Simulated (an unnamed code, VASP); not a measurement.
**One calculation of AlGa3N4, two programs**

```
CELL_PARAMETERS angstrom
4.46763 0.00000 0.00000
0.00000 4.46763 0.00000
0.00000 0.00000 4.46763
ATOMIC_POSITIONS crystal
Al 0.00000 0.00000 0.00000
Ga 0.50989 0.49011 0.00000
Ga 0.50989 0.99011 0.50000
Ga 0.00989 0.49011 0.50000
N 0.75503 0.75503 0.24497
N 0.75503 0.24497 0.75503
N 0.24497 0.75503 0.75503
N 0.24497 0.24497 0.24497
```

Change from the starting cell: all Ga atoms moved +0.062 Å, as atom 2 along Cartesian [1 -1 0].

Alike in both runs: task single point; functional PBEsol; k mesh 6 × 6 × 6; occupations gaussian, width 0.05 eV; no spin polarisation.

|  | VASP | unnamed code |
| --- | --- | --- |
| version | VASP 6.6.1 | unnamed code |
| potentials or method | VASP PAW PBE potentials, release 64 (Al, Ga_d, N) | scalar-relativistic, plane waves, PAW |
| plane-wave cutoff (eV) | 520 | 420 |
| valence electrons in the cell | 62 | 62 |

|  | VASP | unnamed code | unnamed code less VASP |
| --- | --- | --- | --- |
| gap on the k mesh at the Fermi level (eV) | 2.19 | 2.17 | -0.019 |
| least direct gap on the mesh (eV) | 2.19 | 2.17 | -0.019 |
| pressure (GPa) | 0.1 | 0.3 | +0.18 |
| traceless stress, the component that is largest in VASP (GPa) | -2.02 | -2.07 | -0.053 |
| rms of the force components (eV/Å) | 0.413 | 0.417 | +0.0048 |

VASP's potentials were made for PBE, not for PBEsol. Atom by atom the forces differ by 0.006 eV/Å (rms over components). The functional is the same, so the differences come from potentials, cutoffs and numerics.

Time and hardware:

|  | VASP | unnamed code |
| --- | --- | --- |
| wall time | not given | 22 s |
| run on | 1 core | 2 threads |
| processor | Intel Xeon Platinum 8488C (Sapphire Rapids) | Intel Xeon at 2.5 GHz (Skylake/Cascade Lake) |
| launch command | `mpirun -np 1 vasp_std > vasp.out` | `dft run input.yaml --threads 2 --pin off --max-ram 5120MiB --backend cpu --events-out ev --progress --plain --runs-dir out` |

Each time is that of a single run on a shared host, so it is rough. A run may also have computed things that aren't shown. The unnamed code was a development build.
